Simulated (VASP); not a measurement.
Here is a VASP 6.6.1 calculation.

The input INCAR:

```
SYSTEM = GaAs
  PREC = Accurate
  ENCUT = 500
  EDIFF = 1E-7
  ISMEAR = 0
  SIGMA = 0.05
  LREAL = .False.
  LASPH = .True.
  NELM = 120
  ALGO = Normal
  ISIF = 3
  LWAVE = .False.
  LCHARG = .False.
  GGA = CA
  IBRION = 2
  NSW = 80
  EDIFFG = -0.003
  GGA_COMPAT = .False.
  NELMIN = 4
```

KPOINTS

```
regular mesh
0
Gamma
  8 8 8
  0 0 0
```

The input POSCAR:

```
GaAs
1.0
    0.0000000000      2.8010500000      2.8010500000
    2.8010500000      0.0000000000      2.8010500000
    2.8010500000      2.8010500000      0.0000000000
Ga As
1 1
Direct
    0.0000000000      0.0000000000      0.0000000000
    0.2500000000      0.2500000000      0.2500000000
```

Potentials or basis: VASP PAW LDA potentials, release 64 (Ga_d, As).

The run is started by

```bash
$ cat potpaw_LDA.64/Ga_d/POTCAR potpaw_LDA.64/As/POTCAR > POTCAR
$ mpirun -np 1 vasp_std > vasp.out
```

What does it give for the band gap on the k mesh?

0.50 eV.

What does it give for the relaxed cell?

a = 3.967 Å, b = 3.967 Å, c = 3.967 Å, α = 60.00°, β = 60.00°, γ = 60.00°.

Step by step:
```
step  energy change (eV)  largest force (eV/Å)  pressure (GPa)  volume (Å³)
   1              0.0000                0.0000            0.34        43.95
   2             -0.0002                0.0000           -0.17        44.25
   3             -0.0002                0.0000            0.02        44.15
   4             -0.0002                0.0000           -0.03        44.16
   5             -0.0002                0.0000            0.01        44.15
```

Caveat: semilocal functionals underestimate gaps, and a narrow one can read as zero. A k mesh can miss the band edges.

Cost: the LDA cell relaxation behind this (2 atoms in its input) took 42 s (wall time) on one MPI rank of Intel Xeon (Emerald Rapids). The host was shared, so the time is rough.
